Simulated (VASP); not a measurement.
# TaO (P6/mmm) in VASP: a series of runs

The runs below take TaO through single point, with PBE, r2SCAN0, r2SCAN50, HF.

All numbers are computed with VASP 6.6.1; they aren't measurements. Logs are shortened: lines on timing, memory, paths and dates and some standing lists are left out, and cuts for length are marked.

### Step 1. The cell of the first run

Symmetry: P6/mmm, No. 191, hexagonal system. Conventional cell: a = 3.066 Å, b = 3.066 Å, c = 3.855 Å, α = 90.00°, β = 90.00°, γ = 120.00°. Ta (site symmetry 6/mmm) has 2 O at 1.93 Å within 2.6 Å. Within 2.6 Å of O (site symmetry 6/mmm) lie 2 Ta at 1.93 Å.

### Step 2. Single point, PBE

File INCAR:

```
SYSTEM = TaO
ALGO = Normal
EDIFF = 1E-6
ENCUT = 700
GGA = PE
GGA_COMPAT = .FALSE.
ISIF = 2
ISMEAR = -1
LASPH = .TRUE.
LCHARG = .TRUE.
LELF = .TRUE.
LREAL = .FALSE.
LVHAR = .TRUE.
LWAVE = .FALSE.
NBANDS = 16
NELM = 120
PREC = Accurate
SIGMA = 0.05
```

File KPOINTS:

```
k-points
0
G
  6 6 4
  0 0 0
```

File POSCAR:

```
TaO
1.0
    3.0661100000      0.0000000000      0.0000000000
   -1.5330600000      2.6553300000      0.0000000000
    0.0000000000      0.0000000000      3.8550200000
Ta O
1 1
Direct
    0.0000000000      0.0000000000      0.5000000000
    0.0000000000      0.0000000000      0.0000000000
```

Potentials or basis: VASP PAW PBE potentials, release 64 (Ta_sv_GW, O).

Started as:

```bash
cat potpaw_PBE.64/Ta_sv_GW/POTCAR potpaw_PBE.64/O/POTCAR > POTCAR
mpirun -np 1 vasp_std > vasp.out
```

OUTCAR:

```text
SYSTEM = TaO
   EDIFF = 1E-6
   ENCUT = 700
   GGA = PE
   ISIF = 2
   ISMEAR = -1
   LASPH = .TRUE.
   LREAL = .FALSE.
   NELM = 120
   PREC = Accurate

 ion  position               nearest neighbor table
   1  0.000  0.000  0.500-   2 1.93   2 1.93
   2  0.000  0.000  0.000-   1 1.93   1 1.93

  LATTYP: Found a hexagonal cell.
 ALAT       =     3.0661100000
 C/A-ratio  =     1.2572999664

  Lattice vectors:

 A1 = (   3.0661100000,   0.0000000000,   0.0000000000)
 A2 = (  -1.5330600000,   2.6553300000,   0.0000000000)
 A3 = (   0.0000000000,   0.0000000000,   3.8550200000)

Analysis of symmetry for initial positions (statically):
=====================================================================
 Subroutine PRICEL returns:
 Original cell was already a primitive cell.

 Routine SETGRP: Setting up the symmetry group for a
 hexagonal supercell.

 Subroutine GETGRP returns: Found 24 space group operations
 (whereof 24 operations were pure point group operations)
 out of a pool of 24 trial point group operations.

The static configuration has the point symmetry D_6h.

Analysis of symmetry for dynamics (positions and initial velocities):
=====================================================================
 Subroutine PRICEL returns:
 Original cell was already a primitive cell.

 Routine SETGRP: Setting up the symmetry group for a
 hexagonal supercell.

 Subroutine GETGRP returns: Found 24 space group operations
 (whereof 24 operations were pure point group operations)
 out of a pool of 24 trial point group operations.

The dynamic configuration has the point symmetry D_6h.

 Subroutine INISYM returns: Found 24 space group operations
 (whereof 24 operations are pure point group operations),
 and found     1 'primitive' translations

----------------------------------------------------------------------------------------

                                     Primitive cell

  volume of cell :      31.3858

  direct lattice vectors                    reciprocal lattice vectors
     3.066110000  0.000000000  0.000000000     0.326146159  0.188301127  0.000000000
    -1.533060000  2.655330000  0.000000000     0.000000000  0.376601025  0.000000000
     0.000000000  0.000000000  3.855020000     0.000000000  0.000000000  0.259402026

  length of vectors
     3.066110000  3.066113235  3.855020000     0.376601423  0.376601025  0.259402026

  position of ions in fractional coordinates (direct lattice)
     0.000000000  0.000000000  0.500000000
     0.000000000  0.000000000  0.000000000

  ion indices of the primitive-cell ions
   primitive index   ion index
                 1           1
                 2           2

----------------------------------------------------------------------------------------

 KPOINTS: k-points

Automatic generation of k-mesh.
 Grid dimensions read from file:
 generate k-points for:    6    6    4

 Generating k-lattice:

  Cartesian coordinates                     Fractional coordinates (reciprocal lattice)
     0.054357693  0.031383521  0.000000000     0.166666667 -0.000000000  0.000000000
     0.000000000  0.062766838  0.000000000     0.000000000  0.166666667  0.000000000
     0.000000000  0.000000000  0.064850507     0.000000000  0.000000000  0.250000000

  Length of vectors
     0.062766904  0.062766838  0.064850507

  Shift w.r.t. Gamma in fractional coordinates (k-lattice)
     0.000000000  0.000000000  0.000000000

 Subroutine IBZKPT returns following result:
 ===========================================

 Found     21 irreducible k-points:

 Following reciprocal coordinates:
            Coordinates               Weight
  0.000000  0.000000  0.000000      1.000000
  0.166667  0.000000  0.000000      6.000000
  0.333333 -0.000000  0.000000      6.000000
  0.500000  0.000000  0.000000      3.000000
  0.166667  0.166667  0.000000      6.000000
  0.333333  0.166667  0.000000     12.000000
[... 13 lines left out ...]
  0.333333  0.166667  0.500000     12.000000
  0.333333  0.333333  0.500000      2.000000
   k-points           NKPTS =     21   k-points in BZ     NKDIM =     21   number of bands    NBANDS=     16
   number of dos      NEDOS =    301   number of ions     NIONS =      2
   total plane-waves  NPLWV =  28224
   dimension x,y,z NGX =    28 NGY =   28 NGZ =   36
   dimension x,y,z NGXF=    56 NGYF=   56 NGZF=   72
   ions per type =               1   1
   NGX,Y,Z   is equivalent  to a cutoff of  15.18, 15.18, 15.52 a.u.
   NGXF,Y,Z  is equivalent  to a cutoff of  30.36, 30.36, 31.05 a.u.
 SYSTEM =  TaO
   PREC   = accura    normal or accurate (medium, high low for compatibility)
   ISTART =      0    job   : 0-new  1-cont  2-samecut
   ICHARG =      2    charge: 1-file 2-atom 10-const
   ISPIN  =      1    spin polarized calculation?
   LNONCOLLINEAR =      F non collinear calculations
   LSORBIT =      F    spin-orbit coupling
   LASPH  =      T    aspherical Exc in radial PAW
   ENCUT  =  700.0 eV  51.45 Ry    7.17 a.u.   6.61  6.61  8.32*2*pi/ulx,y,z
   NELM   =    120;   NELMIN=  2; NELMDL= -5     # of ELM steps
   EDIFF  = 0.1E-05   stopping-criterion for ELM
   LREAL  =      F    real-space projection
   EDIFFG = 0.1E-04   stopping-criterion for IOM
   NSW    =      0    number of steps for IOM
   IBRION =     -1    ionic relax: 0-MD 1-quasi-New 2-CG
   NFREE  =      0    steps in history (QN), initial steepest desc. (CG)
   ISIF   =      2    stress and relaxation
   ISYM   =      2    0-nonsym 1-usesym 2-fastsym
   POTIM  = 0.5000    time-step for ionic-motion
   TEBEG  =    0.0;   TEEND  =   0.0 temperature during run
   PSTRESS=    0.0 pullay stress
   NELECT =      19.0000    total number of electrons
   NUPDOWN=      -1.0000    fix difference up-down
   EMIN   =  10.00;   EMAX   =-10.00  energy-range for DOS
   EFERMI =   0.00;   METHOD = LEGACY
   ISMEAR =    -1;   SIGMA  =   0.05  broadening in eV -4-tet -1-fermi 0-gaus
   EFERMI_NEDOS =   21; number of points for ismear=-14 and -15
   IALGO  =     38    algorithm
   IMIX   =      4    mixing-type and parameters
     AMIX     =   0.40;   BMIX     =  1.00
     AMIX_MAG =   1.60;   BMIX_MAG =  1.00
  volume/ion in A,a.u.               =      15.69       105.90
  Fermi-wavevector in a.u.,A,eV,Ry     =   1.384889  2.617061 26.094865  1.917919
  Thomas-Fermi vector in A             =   2.509351
   LORBIT       =      0    0 simple, 1 ext, 2 COOP (PROOUT), +10 PAW based schemes
   GGA     = PE    functional components
   LHFCALC =     F    Hartree Fock is set to
   AEXX    =    0.0000 exact exchange contribution
   IVDW    =     0    specifies the selected vdW correction
   LEPSILON=     F    determine dielectric tensor
   LRPA    =     F    only Hartree local field effects (RPA)
 non-spin polarized calculation
  energy-cutoff  :      700.00
  volume of cell :       31.39
 maximum number of plane-waves:      1337
 NGX is ok and might be reduce to    28

 number of electron      19.0000001 magnetization

 Free energy of the ion-electron system (eV)
  ---------------------------------------------------
  ext. energy  EPLUGINS =         0.00000000
  ---------------------------------------------------
  free energy    TOTEN  =       -22.04241466 eV

  energy without entropy =      -22.03037614  energy(sigma->0) =      -22.03639540

 E-fermi :   6.6762     XC(G=0): -11.2506

 val. band max:        6.6500364886   @ k =   0.3333  -0.0000   0.0000
 cond. band min:       6.6982104041   @ k =   0.3333   0.3333   0.0000
 fundamental gap:      0.0481739155
 Fermi energy:         6.6762169040

 k-point     1 :       0.0000    0.0000    0.0000
  band No.  band energies     occupation
      1     -61.6592      2.00000
      2     -28.3549      2.00000
      3     -27.7434      2.00000
      4     -27.7433      2.00000
      5     -12.8822      2.00000
      6       1.2346      2.00000
[... 8 lines left out ...]
     15      14.4670      0.00000
     16      17.9921      0.00000

 k-point     2 :       0.1667    0.0000    0.0000
  band No.  band energies     occupation
      1     -61.6493      2.00000
      2     -28.3357      2.00000
      3     -27.8931      2.00000
      4     -27.7785      2.00000
      5     -12.7739      2.00000
      6       1.8179      2.00000
[... 8 lines left out ...]
     15      16.3853      0.00000
     16      18.6074      0.00000

 k-point     3 :       0.3333   -0.0000    0.0000
  band No.  band energies     occupation
      1     -61.6294      2.00000
      2     -28.2969      2.00000
      3     -28.1829      2.00000
      4     -27.8480      2.00000
      5     -12.5505      2.00000
      6       1.9757      2.00000
[... 8 lines left out ...]
     15      18.7564      0.00000
     16      18.8309      0.00000

 k-point     4 :       0.5000    0.0000    0.0000
  band No.  band energies     occupation
      1     -61.6194      2.00000
      2     -28.3232      2.00000
      3     -28.2775      2.00000
      4     -27.8824      2.00000
      5     -12.4349      2.00000
      6       1.7366      2.00000
[... 8 lines left out ...]
     15      16.3912      0.00000
     16      19.2774      0.00000

 k-point     5 :       0.1667    0.1667    0.0000
  band No.  band energies     occupation
      1     -61.6344      2.00000
      2     -28.3067      2.00000
      3     -28.0839      2.00000
      4     -27.8597      2.00000
      5     -12.6074      2.00000
      6       2.1012      2.00000
[... 8 lines left out ...]
     15      18.8160      0.00000
     16      19.7160      0.00000

 k-point     6 :       0.3333    0.1667    0.0000
  band No.  band energies     occupation
      1     -61.6194      2.00000
      2     -28.2775      2.00000
      3     -28.2508      2.00000
      4     -27.9595      2.00000
      5     -12.4355      2.00000
      6       1.9328      2.00000
[... 8 lines left out ...]
     15      16.9291      0.00000
     16      19.1769      0.00000

 k-point     7 :       0.3333    0.3333    0.0000
  band No.  band energies     occupation
      1     -61.6145      2.00000
      2     -28.2678      2.00000
      3     -28.1511      2.00000
      4     -28.1511      2.00000
      5     -12.3775      2.00000
      6       2.3442      2.00000
[... 8 lines left out ...]
     15      16.7335      0.00000
     16      16.7335      0.00000

 k-point     8 :       0.0000    0.0000    0.2500
  band No.  band energies     occupation
      1     -61.6587      2.00000
      2     -28.4372      2.00000
      3     -27.7409      2.00000
      4     -27.7408      2.00000
      5     -12.1606      2.00000
      6       0.7112      2.00000
[... 8 lines left out ...]
     15      16.9575      0.00000
     16      19.2191      0.00000

 k-point     9 :       0.1667    0.0000    0.2500
  band No.  band energies     occupation
      1     -61.6488      2.00000
      2     -28.4165      2.00000
      3     -27.8903      2.00000
      4     -27.7760      2.00000
      5     -12.0577      2.00000
      6       0.9125      2.00000
[... 8 lines left out ...]
     15      17.1634      0.00000
     16      20.4620      0.00000
[... 115 lines left out ...]
 k-point    16 :       0.1667    0.0000    0.5000
  band No.  band energies     occupation
      1     -61.6482      2.00000
      2     -28.4951      2.00000
      3     -27.8874      2.00000
      4     -27.7734      2.00000
      5     -11.1915      2.00000
      6      -1.0563      2.00000
[... 8 lines left out ...]
     15      18.9811      0.00000
     16      20.4415      0.00000

 k-point    17 :       0.3333   -0.0000    0.5000
  band No.  band energies     occupation
      1     -61.6283      2.00000
      2     -28.4506      2.00000
      3     -28.1758      2.00000
      4     -27.8426      2.00000
      5     -10.9882      2.00000
      6      -0.8285      2.00000
[... 8 lines left out ...]
     15      17.1174      0.00000
     16      19.3817      0.00000

 k-point    18 :       0.5000    0.0000    0.5000
  band No.  band energies     occupation
      1     -61.6183      2.00000
      2     -28.4283      2.00000
      3     -28.3156      2.00000
      4     -27.8769      2.00000
      5     -10.8795      2.00000
      6      -0.7274      2.00000
[... 8 lines left out ...]
     15      14.9644      0.00000
     16      20.0504      0.00000

 k-point    19 :       0.1667    0.1667    0.5000
  band No.  band energies     occupation
      1     -61.6333      2.00000
      2     -28.4618      2.00000
      3     -28.0773      2.00000
      4     -27.8542      2.00000
      5     -11.0411      2.00000
      6      -0.8803      2.00000
[... 8 lines left out ...]
     15      17.9421      0.00000
     16      18.9614      0.00000

 k-point    20 :       0.3333    0.1667    0.5000
  band No.  band energies     occupation
      1     -61.6183      2.00000
      2     -28.4283      2.00000
      3     -28.2435      2.00000
      4     -27.9537      2.00000
      5     -10.8811      2.00000
      6      -0.7254      2.00000
[... 8 lines left out ...]
     15      16.5845      0.00000
     16      19.4189      0.00000

 k-point    21 :       0.3333    0.3333    0.5000
  band No.  band energies     occupation
      1     -61.6134      2.00000
      2     -28.4171      2.00000
      3     -28.1443      2.00000
      4     -28.1443      2.00000
      5     -10.8270      2.00000
      6      -0.6754      2.00000
[... 8 lines left out ...]
     15      16.4338      0.00000
     16      19.1225      0.00000

------------------------ aborting loop because EDIFF is reached ----------------------------------------

  FORCE on cell =-STRESS in cart. coord.  units (eV):
  Direction    XX          YY          ZZ          XY          YZ          ZX
  --------------------------------------------------------------------------------------
  -------------------------------------------------------------------------------------
  Total       -0.5806429     -0.5806432      0.1214715      0.0000011     -0.0000000     -0.0000000
  in kB      -29.6405880    -29.6406070      6.2008614      0.0000558     -0.0000000     -0.0000000
  external PRESSURE =     -17.6934446 kB  Pullay stress =       0.0000000 kB

 VOLUME and BASIS-vectors are now :
 -----------------------------------------------------------------------------
  energy-cutoff  :      700.00
  volume of cell :       31.39
      direct lattice vectors                 reciprocal lattice vectors
     3.066110000  0.000000000  0.000000000     0.326146159  0.188301127  0.000000000
    -1.533060000  2.655330000  0.000000000     0.000000000  0.376601025  0.000000000
     0.000000000  0.000000000  3.855020000     0.000000000  0.000000000  0.259402026

 POSITION                                       TOTAL-FORCE (eV/Angst)
 -----------------------------------------------------------------------------------
      0.00000      0.00000      1.92751        -0.000000      0.000000      0.000000
      0.00000      0.00000      0.00000         0.000000      0.000000      0.000000
 -----------------------------------------------------------------------------------
    total drift:                               -0.000000     -0.000000      0.000000

  FREE ENERGIE OF THE ION-ELECTRON SYSTEM (eV)
  ---------------------------------------------------
  free  energy   TOTEN  =       -22.0424146562 eV

  energy  without entropy=      -22.0303761409  energy(sigma->0) =      -22.03639540
```

Wall time 12 s (1 thread of Intel Xeon 6975P-C (Granite Rapids), shared host); peak memory 0.18 GiB.

Results:

| Item | Value |
| --- | --- |
| Free energy | -22.0424 eV |
| Pressure | -1.8 GPa |
| Band gap on the k mesh | zero (an odd number of electrons rules out a gap without spin polarisation) |

Caveat: the k points lie up to 0.41 Å⁻¹ apart, too coarse for converged energies and pressures of a metal; spin-orbit coupling is left out, which moves the levels of the heavy elements; an odd number of electrons without spin polarisation forces a metal; a magnetic or distorted state may lie lower.

[end of part 1 of 2]

The gap in the log of VASP goes by the Fermi energy; the results here count the filled bands.